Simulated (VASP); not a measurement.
# Sr (I4_1/amd) in VASP: single point with r2SCAN

Aim: the single point of Sr with r2SCAN.

Program: VASP 6.6.1. These are calculated values, not measurements. Logs are shortened: lines on timing, memory, paths and dates and some standing lists are left out, and cuts for length are marked.

## (1) The cell of the first run

It takes space group I4_1/amd (No. 141, tetragonal). The conventional cell has a = 7.548 Å, b = 7.548 Å, c = 4.118 Å, α = 90.00°, β = 90.00°, γ = 90.00°. Within 5.1 Å of Sr (site symmetry -4m2) lie 10 Sr at 3.91 to 4.88 Å.

## (2) Single point, r2SCAN

Contents of POSCAR:

```
Sr
1.0
   -3.7740510148      3.7740510148      2.0588144955
    3.7740510148     -3.7740510148      2.0588144955
    3.7740510148      3.7740510148     -2.0588144955
Sr
2
Direct
    0.0000000000      0.0000000000      0.0000000000
    0.7500000000      0.2500000000      0.5000000000
```

Contents of INCAR.step1:

```
ALGO = Normal
EDIFF = 1E-5
ENCUT = 550
GGA = PE
GGA_COMPAT = F
ISMEAR = 0
LASPH = T
LCHARG = F
LREAL = F
LWAVE = T
NBANDS = 17
NELM = 120
PREC = Accurate
SIGMA = 0.1
```

Contents of INCAR.step2:

```
ALGO = Normal
EDIFF = 1E-6
ENCUT = 550
GGA_COMPAT = F
ISIF = 2
ISMEAR = 0
ISTART = 1
LASPH = T
LCHARG = F
LMIXTAU = T
LREAL = F
LWAVE = F
METAGGA = R2SCAN
NBANDS = 17
NELM = 120
PREC = Accurate
SIGMA = 0.1
```

Contents of KPOINTS:

```
k-points
0
Gamma
  6 6 6
```

Potentials or basis: VASP PAW PBE potentials, release 64 (Sr_sv).

The run is started by

```
$ cat potpaw_PBE.64/Sr_sv/POTCAR > POTCAR
$ cp INCAR.step1 INCAR
$ mpirun -np 1 vasp_std > vasp.out
$ cp INCAR.step2 INCAR
$ mpirun -np 1 vasp_std > vasp.out
```

OUTCAR:

```text
EDIFF = 1E-6
   ENCUT = 550
   ISIF = 2
   ISMEAR = 0
   ISTART = 1
   LASPH = T
   LREAL = F
   METAGGA = R2SCAN
   NELM = 120
   PREC = Accurate

 ion  position               nearest neighbor table
   1  0.000  0.000  0.000-   2 3.91   2 3.91   2 3.91   2 3.91   2 4.88   2 4.88   2 4.88   2 4.88

   2  0.750  0.250  0.500-   1 3.91   1 3.91   1 3.91   1 3.91   1 4.88   1 4.88   1 4.88   1 4.88

  LATTYP: Found a body centered tetragonal cell.
 ALAT       =     7.5481020296
 C/A-ratio  =     0.5455184595

  Lattice vectors:

 A1 = (  -3.7740510148,   3.7740510148,   2.0588144955)
 A2 = (   3.7740510148,  -3.7740510148,   2.0588144955)
 A3 = (   3.7740510148,   3.7740510148,  -2.0588144955)

Analysis of symmetry for initial positions (statically):
=====================================================================
 Subroutine PRICEL returns:
 Original cell was already a primitive cell.

 Routine SETGRP: Setting up the symmetry group for a
 body centered tetragonal supercell.

 Subroutine GETGRP returns: Found 16 space group operations
 (whereof  8 operations were pure point group operations)
 out of a pool of 16 trial point group operations.

The static configuration has the point symmetry D_2d.
 The point group associated with its full space group is D_4h.

Analysis of symmetry for dynamics (positions and initial velocities):
=====================================================================
 Subroutine PRICEL returns:
 Original cell was already a primitive cell.

 Routine SETGRP: Setting up the symmetry group for a
 body centered tetragonal supercell.

 Subroutine GETGRP returns: Found 16 space group operations
 (whereof  8 operations were pure point group operations)
 out of a pool of 16 trial point group operations.

The dynamic configuration has the point symmetry D_2d.
 The point group associated with its full space group is D_4h.

 Subroutine INISYM returns: Found 16 space group operations
 (whereof  8 operations are pure point group operations),
 and found     1 'primitive' translations

----------------------------------------------------------------------------------------

                                     Primitive cell

  volume of cell :     117.2986

  direct lattice vectors                    reciprocal lattice vectors
    -3.774051015  3.774051015  2.058814496     0.000000000  0.132483636  0.242858208
[... 85 lines left out ...]
   NELM   =    120;   NELMIN=  2; NELMDL=  0     # of ELM steps
   EDIFF  = 0.1E-05   stopping-criterion for ELM
   LREAL  =      F    real-space projection
   EDIFFG = 0.1E-04   stopping-criterion for IOM
   NSW    =      0    number of steps for IOM
   IBRION =     -1    ionic relax: 0-MD 1-quasi-New 2-CG
   NFREE  =      0    steps in history (QN), initial steepest desc. (CG)
   ISIF   =      2    stress and relaxation
   ISYM   =      2    0-nonsym 1-usesym 2-fastsym
   POTIM  = 0.5000    time-step for ionic-motion
   TEBEG  =    0.0;   TEEND  =   0.0 temperature during run
   PSTRESS=    0.0 pullay stress
   NELECT =      20.0000    total number of electrons
   NUPDOWN=      -1.0000    fix difference up-down
   EMIN   =  10.00;   EMAX   =-10.00  energy-range for DOS
   EFERMI =   0.00;   METHOD = LEGACY
   ISMEAR =     0;   SIGMA  =   0.10  broadening in eV -4-tet -1-fermi 0-gaus
   EFERMI_NEDOS =   21; number of points for ismear=-14 and -15
   IALGO  =     38    algorithm
   IMIX   =      4    mixing-type and parameters
     AMIX     =   0.40;   BMIX     =  1.00
     AMIX_MAG =   1.60;   BMIX_MAG =  1.00
  volume/ion in A,a.u.               =      58.65       395.78
  Fermi-wavevector in a.u.,A,eV,Ry     =   0.907794  1.715482 11.212421  0.824090
  Thomas-Fermi vector in A             =   2.031644
   LORBIT       =      0    0 simple, 1 ext, 2 COOP (PROOUT), +10 PAW based schemes
   METAGGA = R2SCAN    functional components
   LHFCALC =     F    Hartree Fock is set to
   AEXX    =    0.0000 exact exchange contribution
   IVDW    =     0    specifies the selected vdW correction
   LEPSILON=     F    determine dielectric tensor
   LRPA    =     F    only Hartree local field effects (RPA)
 non-spin polarized calculation
 Gauss-broadening in eV      SIGMA  =   0.10
  energy-cutoff  :      550.00
  volume of cell :      117.30
 maximum number of plane-waves:      3480
 NGX is ok and might be reduce to    48

 number of electron      20.0000000 magnetization

 Free energy of the ion-electron system (eV)
  ---------------------------------------------------
  ext. energy  EPLUGINS =         0.00000000
  ---------------------------------------------------
  free energy    TOTEN  =       -29.71982146 eV

  energy without entropy =      -29.70777322  energy(sigma->0) =      -29.71379734

 E-fermi :   1.2640     XC(G=0):  -7.5569

 val. band max:        1.2018847033   @ k =   0.1667  -0.0000   0.0000
 cond. band min:       1.2909350215   @ k =   0.3333   0.1667   0.0000
 fundamental gap:      0.0890503182
 Fermi energy:         1.2640400231

 k-point     1 :       0.0000    0.0000    0.0000
  band No.  band energies     occupation
      1     -36.9881      2.00000
      2     -36.9575      2.00000
      3     -18.4266      2.00000
      4     -18.4266      2.00000
      5     -18.2478      2.00000
      6     -18.2452      2.00000
[... 457 lines left out ...]
      4     -18.4140      2.00000
      5     -18.3873      2.00000
      6     -18.3772      2.00000
[... 9 lines left out ...]
     16       3.7623      0.00000
     17       5.3435      0.00000

 [... further k-points ...]

------------------------ aborting loop because EDIFF is reached ----------------------------------------

  FORCE on cell =-STRESS in cart. coord.  units (eV):
  Direction    XX          YY          ZZ          XY          YZ          ZX
  --------------------------------------------------------------------------------------
  -------------------------------------------------------------------------------------
  Total       -0.3199579     -0.3199579     -0.3622938      0.0000000      0.0000000      0.0000000
  in kB       -4.3702938     -4.3702938     -4.9485587      0.0000000      0.0000000      0.0000000
  external PRESSURE =      -4.5630488 kB  Pullay stress =       0.0000000 kB

 VOLUME and BASIS-vectors are now :
 -----------------------------------------------------------------------------
  energy-cutoff  :      550.00
  volume of cell :      117.30
      direct lattice vectors                 reciprocal lattice vectors
    -3.774051015  3.774051015  2.058814496     0.000000000  0.132483636  0.242858208
     3.774051015 -3.774051015  2.058814496     0.132483636  0.000000000  0.242858208
     3.774051015  3.774051015 -2.058814496     0.132483636  0.132483636  0.000000000

 POSITION                                       TOTAL-FORCE (eV/Angst)
 -----------------------------------------------------------------------------------
      0.00000      0.00000      0.00000         0.000000     -0.000000     -0.000000
     -0.00000      3.77405      1.02941        -0.000000      0.000000      0.000000
 -----------------------------------------------------------------------------------
    total drift:                                0.000000     -0.000000      0.000000

  FREE ENERGIE OF THE ION-ELECTRON SYSTEM (eV)
  ---------------------------------------------------
  free  energy   TOTEN  =       -29.7198214616 eV

  energy  without entropy=      -29.7077732169  energy(sigma->0) =      -29.71379734
```

OSZICAR.step1:

```text
N       E                     dE             d eps       ncg     rms          rms(c)
DAV:   1     0.106645778823E+03    0.10665E+03   -0.94570E+03  1020   0.105E+03
DAV:   2     0.429343692747E+01   -0.10235E+03   -0.10089E+03  1335   0.223E+02
DAV:   3    -0.262970306704E+01   -0.69231E+01   -0.69056E+01  1905   0.427E+01
DAV:   4    -0.275188823929E+01   -0.12219E+00   -0.12210E+00  1286   0.539E+00
DAV:   5    -0.275530352051E+01   -0.34153E-02   -0.34145E-02  1673   0.677E-01    0.161E+01
DAV:   6    -0.275884722852E+01   -0.35437E-02   -0.15298E-02  1287   0.125E+00    0.910E+00
DAV:   7    -0.275963270123E+01   -0.78547E-03   -0.29846E-02  1294   0.168E+00    0.426E-01
DAV:   8    -0.275973974021E+01   -0.10704E-03   -0.40296E-03  1595   0.323E-01    0.139E-01
DAV:   9    -0.275981018532E+01   -0.70445E-04   -0.12518E-04  1396   0.690E-02    0.476E-02
DAV:  10    -0.275983744322E+01   -0.27258E-04   -0.22323E-05  1058   0.368E-02    0.642E-03
DAV:  11    -0.275983688610E+01    0.55712E-06   -0.13818E-06   802   0.860E-03
   1 F= -.27598369E+01 E0= -.27504197E+01  d E =-.188344E-01
```

It took 16 min on 1 thread of Oxide Virtual Turin-like, shared host; peak memory 0.33 GiB.

Results:

```
Free energy            : -29.7198 eV
Pressure               : -0.5 GPa
Band gap on the k mesh : zero (bands 10 and 11 overlap by 0.82 eV)
```

Caveat: the PAW data sets were made with another functional, which shifts forces and pressure a little.

The gap in the log of VASP goes by the Fermi energy; the results here count the filled bands.